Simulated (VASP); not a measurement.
# TiNi (Pm-3m) in VASP: notebook

Runs on TiNi. Level: LDA. Tasks: single point.

Everything below comes from runs of VASP 6.6.1. Logs are shortened: lines on timing, memory, paths and dates and some standing lists are left out, and cuts for length are marked.

### Step 1. The cell of the first run

The structure is cubic, space group Pm-3m (No. 221). Conventional cell: a = 3.040 Å, b = 3.040 Å, c = 3.040 Å, α = 90.00°, β = 90.00°, γ = 90.00°. Within 3.5 Å of Ti (site symmetry m-3m) lie 8 Ni at 2.63 Å and 6 Ti at 3.04 Å. Ni (site symmetry m-3m) has 8 Ti at 2.63 Å and 6 Ni at 3.04 Å within 3.5 Å.

### Step 2. Single point, LDA, collinear spin, ferromagnetic start

Input file INCAR:

```
PREC = Accurate
ENCUT = 600
EDIFF = 1E-6
ISMEAR = -1
SIGMA = 0.05
LREAL = F
LASPH = T
NELM = 200
ALGO = Normal
ISIF = 2
LWAVE = F
LCHARG = T
ISPIN = 2
MAGMOM = 0 1.5
LORBIT = 11
LMAXMIX = 4
LELF = T
LVHAR = T
NBANDS = 22
GGA_COMPAT = F
```

Input file KPOINTS:

```
regular mesh
0
Gamma
  9 9 9
```

Input file POSCAR:

```
TiNi
1.0
    3.0402738908      0.0000000000      0.0000000000
    0.0000000000      3.0402738908      0.0000000000
    0.0000000000      0.0000000000      3.0402738908
Ti Ni
1 1
Direct
    0.5000000000      0.5000000000      0.5000000000
    0.0000000000      0.0000000000      0.0000000000
```

Potentials or basis: VASP PAW LDA potentials, release 64 (Ti_sv, Ni).

Started as:

```sh
$ cat potpaw_LDA.64/Ti_sv/POTCAR potpaw_LDA.64/Ni/POTCAR > POTCAR
$ mpirun -np 1 vasp_std > vasp.out
```

OUTCAR:

```text
PREC = Accurate
   ENCUT = 600
   EDIFF = 1E-6
   ISMEAR = -1
   LREAL = F
   LASPH = T
   NELM = 200
   ISIF = 2
   ISPIN = 2
   LORBIT = 11

 ion  position               nearest neighbor table
   1  0.500  0.500  0.500-   2 2.63   2 2.63   2 2.63   2 2.63   2 2.63   2 2.63   2 2.63   2 2.63

   2  0.000  0.000  0.000-   1 2.63   1 2.63   1 2.63   1 2.63   1 2.63   1 2.63   1 2.63   1 2.63

  LATTYP: Found a simple cubic cell.
 ALAT       =     3.0402738908

  Lattice vectors:

 A1 = (   3.0402738908,   0.0000000000,   0.0000000000)
 A2 = (   0.0000000000,   3.0402738908,   0.0000000000)
 A3 = (   0.0000000000,   0.0000000000,   3.0402738908)

Analysis of symmetry for initial positions (statically):
=====================================================================
 Subroutine PRICEL returns:
 Original cell was already a primitive cell.

 Routine SETGRP: Setting up the symmetry group for a
 simple cubic supercell.

 Subroutine GETGRP returns: Found 48 space group operations
 (whereof 48 operations were pure point group operations)
 out of a pool of 48 trial point group operations.

The static configuration has the point symmetry O_h .

Analysis of symmetry for dynamics (positions and initial velocities):
=====================================================================
 Subroutine PRICEL returns:
 Original cell was already a primitive cell.

 Routine SETGRP: Setting up the symmetry group for a
 simple cubic supercell.

 Subroutine GETGRP returns: Found 48 space group operations
 (whereof 48 operations were pure point group operations)
 out of a pool of 48 trial point group operations.

The dynamic configuration has the point symmetry O_h .

Analysis of structural, dynamic, and magnetic symmetry:
=====================================================================
 Subroutine PRICEL returns:
 Original cell was already a primitive cell.

 Routine SETGRP: Setting up the symmetry group for a
 simple cubic supercell.

 Subroutine GETGRP returns: Found 48 space group operations
 (whereof 48 operations were pure point group operations)
 out of a pool of 48 trial point group operations.

The overall configuration has the point symmetry O_h .

 Subroutine INISYM returns: Found 48 space group operations
 (whereof 48 operations are pure point group operations),
 and found     1 'primitive' translations

----------------------------------------------------------------------------------------

                                     Primitive cell

  volume of cell :      28.1021

  direct lattice vectors                    reciprocal lattice vectors
     3.040273891  0.000000000  0.000000000     0.328917734  0.000000000  0.000000000
     0.000000000  3.040273891  0.000000000     0.000000000  0.328917734  0.000000000
     0.000000000  0.000000000  3.040273891     0.000000000  0.000000000  0.328917734

  length of vectors
     3.040273891  3.040273891  3.040273891     0.328917734  0.328917734  0.328917734

  position of ions in fractional coordinates (direct lattice)
     0.500000000  0.500000000  0.500000000
     0.000000000  0.000000000  0.000000000

  ion indices of the primitive-cell ions
   primitive index   ion index
                 1           1
                 2           2

----------------------------------------------------------------------------------------

 KPOINTS: regular mesh

Automatic generation of k-mesh.
 Grid dimensions read from file:
 generate k-points for:    9    9    9

 Generating k-lattice:

  Cartesian coordinates                     Fractional coordinates (reciprocal lattice)
     0.036546415  0.000000000  0.000000000     0.111111111  0.000000000  0.000000000
     0.000000000  0.036546415  0.000000000     0.000000000  0.111111111  0.000000000
     0.000000000  0.000000000  0.036546415     0.000000000  0.000000000  0.111111111

  Length of vectors
     0.036546415  0.036546415  0.036546415

  Shift w.r.t. Gamma in fractional coordinates (k-lattice)
     0.000000000  0.000000000  0.000000000

 Subroutine IBZKPT returns following result:
 ===========================================

 Found     35 irreducible k-points:

 Following reciprocal coordinates:
            Coordinates               Weight
  0.000000  0.000000  0.000000      1.000000
  0.111111  0.000000  0.000000      6.000000
  0.222222  0.000000  0.000000      6.000000
  0.333333  0.000000  0.000000      6.000000
  0.444444  0.000000  0.000000      6.000000
  0.111111  0.111111  0.000000     12.000000
[... 16 lines left out ...]
  0.333333  0.333333  0.111111     24.000000
  0.444444  0.333333  0.111111     48.000000
 [... further k-points ...]
   k-points           NKPTS =     35   k-points in BZ     NKDIM =     35   number of bands    NBANDS=     22
   number of dos      NEDOS =    301   number of ions     NIONS =      2
   total plane-waves  NPLWV =  13824
   dimension x,y,z NGX =    24 NGY =   24 NGZ =   24
   dimension x,y,z NGXF=    48 NGYF=   48 NGZF=   48
   ions per type =               1   1
   NGX,Y,Z   is equivalent  to a cutoff of  13.12, 13.12, 13.12 a.u.
   NGXF,Y,Z  is equivalent  to a cutoff of  26.25, 26.25, 26.25 a.u.
 SYSTEM =  unknown system
   PREC   = accura    normal or accurate (medium, high low for compatibility)
   ISTART =      0    job   : 0-new  1-cont  2-samecut
   ICHARG =      2    charge: 1-file 2-atom 10-const
   ISPIN  =      2    spin polarized calculation?
   LNONCOLLINEAR =      F non collinear calculations
   LSORBIT =      F    spin-orbit coupling
   LASPH  =      T    aspherical Exc in radial PAW
   ENCUT  =  600.0 eV  44.10 Ry    6.64 a.u.   6.07  6.07  6.07*2*pi/ulx,y,z
   NELM   =    200;   NELMIN=  2; NELMDL= -5     # of ELM steps
   EDIFF  = 0.1E-05   stopping-criterion for ELM
   LREAL  =      F    real-space projection
   EDIFFG = 0.1E-04   stopping-criterion for IOM
   NSW    =      0    number of steps for IOM
   IBRION =     -1    ionic relax: 0-MD 1-quasi-New 2-CG
   NFREE  =      0    steps in history (QN), initial steepest desc. (CG)
   ISIF   =      2    stress and relaxation
   ISYM   =      2    0-nonsym 1-usesym 2-fastsym
   POTIM  = 0.5000    time-step for ionic-motion
   TEBEG  =    0.0;   TEEND  =   0.0 temperature during run
   PSTRESS=    0.0 pullay stress
   NELECT =      22.0000    total number of electrons
   NUPDOWN=      -1.0000    fix difference up-down
   EMIN   =  10.00;   EMAX   =-10.00  energy-range for DOS
   EFERMI =   0.00;   METHOD = LEGACY
   ISMEAR =    -1;   SIGMA  =   0.05  broadening in eV -4-tet -1-fermi 0-gaus
   EFERMI_NEDOS =   21; number of points for ismear=-14 and -15
   IALGO  =     38    algorithm
   IMIX   =      4    mixing-type and parameters
     AMIX     =   0.40;   BMIX     =  1.00
     AMIX_MAG =   1.60;   BMIX_MAG =  1.00
  volume/ion in A,a.u.               =      14.05        94.82
  Fermi-wavevector in a.u.,A,eV,Ry     =   1.508816  2.851249 30.974022  2.276526
  Thomas-Fermi vector in A             =   2.619221
   LORBIT       =     11    0 simple, 1 ext, 2 COOP (PROOUT), +10 PAW based schemes
   GGA     = CA    functional components
   LHFCALC =     F    Hartree Fock is set to
   AEXX    =    0.0000 exact exchange contribution
   IVDW    =     0    specifies the selected vdW correction
   LEPSILON=     F    determine dielectric tensor
   LRPA    =     F    only Hartree local field effects (RPA)
 spin polarized calculation
  energy-cutoff  :      600.00
  volume of cell :       28.10
 maximum number of plane-waves:       952
   NGX = 13   NGY = 13   NGZ = 13

 number of electron      22.0000003 magnetization       0.0432582

 number of electron      22.0000003 magnetization      -0.0012121

 Free energy of the ion-electron system (eV)
  ---------------------------------------------------
  ext. energy  EPLUGINS =         0.00000000
  ---------------------------------------------------
  free energy    TOTEN  =       -15.74389325 eV

  energy without entropy =      -15.71256808  energy(sigma->0) =      -15.72823067

 E-fermi :   8.7136     XC(G=0): -12.5449

 val. band max:        8.7043289087   @ k =   0.3333   0.1111   0.1111
 cond. band min:       8.7310681318   @ k =   0.3333   0.2222   0.1111
 fundamental gap:      0.0267392232
 Fermi energy:         8.7136201428

 spin component 1

 k-point     1 :       0.0000    0.0000    0.0000
  band No.  band energies     occupation
      1     -47.8420      1.00000
      2     -24.3329      1.00000
      3     -24.3329      1.00000
      4     -24.3329      1.00000
      5       1.1764      1.00000
      6       5.0697      1.00000
[... 14 lines left out ...]
     21      26.2071      0.00000
     22      29.4228      0.00000
[... 552 lines left out ...]
  band No.  band energies     occupation
      1     -47.7952      1.00000
      2     -24.5485      1.00000
      3     -24.4891      1.00000
      4     -24.3241      1.00000
      5       4.7122      1.00000
      6       5.2721      1.00000
[... 14 lines left out ...]
     21      24.7347      0.00000
     22      27.6956      0.00000

 [... further k-points ...]

 spin component 2

 k-point     1 :       0.0000    0.0000    0.0000
  band No.  band energies     occupation
      1     -47.8423      1.00000
      2     -24.3332      1.00000
      3     -24.3332      1.00000
      4     -24.3332      1.00000
      5       1.1763      1.00000
      6       5.0692      1.00000
[... 14 lines left out ...]
     21      26.2068      0.00000
     22      29.4226      0.00000
[... 552 lines left out ...]
  band No.  band energies     occupation
      1     -47.7955      1.00000
      2     -24.5488      1.00000
      3     -24.4894      1.00000
      4     -24.3245      1.00000
      5       4.7119      1.00000
      6       5.2718      1.00000
[... 14 lines left out ...]
     21      24.7344      0.00000
     22      27.6954      0.00000

 [... further k-points ...]

------------------------ aborting loop because EDIFF is reached ----------------------------------------

  FORCE on cell =-STRESS in cart. coord.  units (eV):
  Direction    XX          YY          ZZ          XY          YZ          ZX
  --------------------------------------------------------------------------------------
  -------------------------------------------------------------------------------------
  Total       -2.7404725     -2.7404725     -2.7404725      0.0000000      0.0000000      0.0000000
  in kB     -156.2420402   -156.2420402   -156.2420402      0.0000000      0.0000000      0.0000000
  external PRESSURE =    -156.2420402 kB  Pullay stress =       0.0000000 kB

 VOLUME and BASIS-vectors are now :
 -----------------------------------------------------------------------------
  energy-cutoff  :      600.00
  volume of cell :       28.10
      direct lattice vectors                 reciprocal lattice vectors
     3.040273891  0.000000000  0.000000000     0.328917734  0.000000000  0.000000000
     0.000000000  3.040273891  0.000000000     0.000000000  0.328917734  0.000000000
     0.000000000  0.000000000  3.040273891     0.000000000  0.000000000  0.328917734

 POSITION                                       TOTAL-FORCE (eV/Angst)
 -----------------------------------------------------------------------------------
      1.52014      1.52014      1.52014         0.000000      0.000000      0.000000
      0.00000      0.00000      0.00000         0.000000      0.000000      0.000000
 -----------------------------------------------------------------------------------
    total drift:                                0.000000      0.000000     -0.000000

  FREE ENERGIE OF THE ION-ELECTRON SYSTEM (eV)
  ---------------------------------------------------
  free  energy   TOTEN  =       -15.7438932491 eV

  energy  without entropy=      -15.7125680840  energy(sigma->0) =      -15.72823067

 total charge

# of ion       s       p       d       tot
------------------------------------------
    1        2.231   6.144   1.842  10.217
    2        0.564   0.438   8.319   9.322
--------------------------------------------------
tot          2.795   6.582  10.161  19.538

 magnetization (x)

# of ion       s       p       d       tot
------------------------------------------
    1       -0.000  -0.000  -0.000  -0.000
    2       -0.000  -0.000  -0.000  -0.000
--------------------------------------------------
tot         -0.000  -0.000  -0.001  -0.001
```

It took 25 s on 1 thread of Intel Xeon (Emerald Rapids), shared host; peak memory 0.16 GiB.

What came out:

| Item | Value |
| --- | --- |
| Free energy | -15.7439 eV |
| Pressure | -15.6 GPa |
| Band gap on the k mesh | zero (filled and empty bands overlap) |
| Net moment | 0.00 μB per cell |
| Valence electrons inside the program's atomic spheres | Ti 10.22; Ni 9.32 |

Levels at points of the mesh, in eV from the Fermi level:
Spin up:
```tsv
k point	band 9	band 10	band 11	band 12	band 13	band 14
(0.00, 0.00, 0.00)	-1.91	-1.91	0.40	0.40	2.41	2.41
```
Spin down:
| k point | band 7 | band 8 | band 9 | band 10 | band 11 | band 12 | band 13 | band 14 | band 15 | band 16 |
| --- | --- | --- | --- | --- | --- | --- | --- | --- | --- | --- |
| (0.00, 0.00, 0.00) | -3.64 | -1.91 | -1.91 | -1.91 | 0.40 | 0.40 | 2.41 | 2.41 | 2.41 | 8.34 |

Caveat: the cell stands under tension; the moments typed at the start vanished in this run.

(Continued in part 2 of 2.)

The gap in the log of VASP goes by the Fermi energy; the results here count the filled bands.